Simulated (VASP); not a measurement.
## BiB3O6F (a cell with a defect): single point with PBE

System: BiB3O6F (a cell with a defect).

```
B Bi O F
1.0
     3.66289    2.46570   -0.13400
     3.84884   -2.73072   -0.14902
     2.09905   -0.08411   -6.63431
B Bi O F
3 1 6 1
Cartesian
  4.7516 0.9216 -3.4224
  2.5454 0.1569 -2.1589
  7.0794 -0.0210 -4.6996
  9.5970 -0.3542 -6.8884
  3.5682 0.1825 -3.0417
  6.0061 0.1117 -3.8544
  2.4341 1.0154 -1.1593
  7.0192 0.7017 -5.9215
  4.3266 1.9471 -4.5059
  5.1178 1.7571 -2.3371
  4.7386 -0.0956 -5.8507
```

```yaml
Program: VASP 6.6.1
Task: single point
Functional: PBE
Potentials_or_basis: VASP PAW PBE potentials, release 64 (B, Bi_d, O, F)
Cutoff: 520 eV
k_mesh: 4 × 4 × 2
Occupations: fermi-dirac, width 0.1 eV
Spin: no spin polarisation
```

* Largest force: 3.035 eV/Å

Forces in eV/Å, atoms in the order of the input:
```
B   -0.032 -0.065 -0.607
B    0.259 -0.729 -1.507
B   -1.756  1.904 -0.351
Bi   0.501 -0.883  0.322
O    0.672 -1.065 -1.120
O   -1.038 -0.159  0.880
O   -0.401  2.374  1.848
O   -0.351  0.249 -0.591
O    1.443 -1.300  0.103
O    0.728  0.374  1.256
F   -0.024 -0.700 -0.232
```

Levels at points of the mesh, in eV from the Fermi level:
```
           k point  band 31  band 32  band 33  band 34  band 35  band 36
(0.00, 0.00, 0.00)    -0.50    -0.36    -0.04     0.30     3.76     4.98
(0.50, 0.00, 0.00)    -0.47    -0.39    -0.32     0.03     4.01     4.77
(0.00, 0.50, 0.00)    -0.48    -0.28    -0.05     0.36     4.00     4.36
(0.50, 0.50, 0.00)    -0.52    -0.29    -0.17    -0.12     4.26     4.61
(0.00, 0.00, 0.50)    -0.41    -0.26    -0.15     0.21     3.34     4.97
(0.50, 0.00, 0.50)    -0.54    -0.39    -0.27     0.05     4.00     4.85
(0.00, 0.50, 0.50)    -0.42    -0.31    -0.03     0.34     4.09     4.34
(0.50, 0.50, 0.50)    -0.58    -0.47    -0.20     0.12     4.24     4.54
```

It took 90 s on 1 thread of Intel(R) Xeon(R) 6975P-C (Granite Rapids) (shared host), peak memory 0.3 GiB.

Caveat: the k points lie up to 0.48 Å⁻¹ apart; the cell carries a net charge on a neutralising background, which shifts energy and pressure; the cell is charged against a uniform background, so pressure and absolute levels hang on convention; spin-orbit coupling is left out, which moves the levels of the heavy elements.
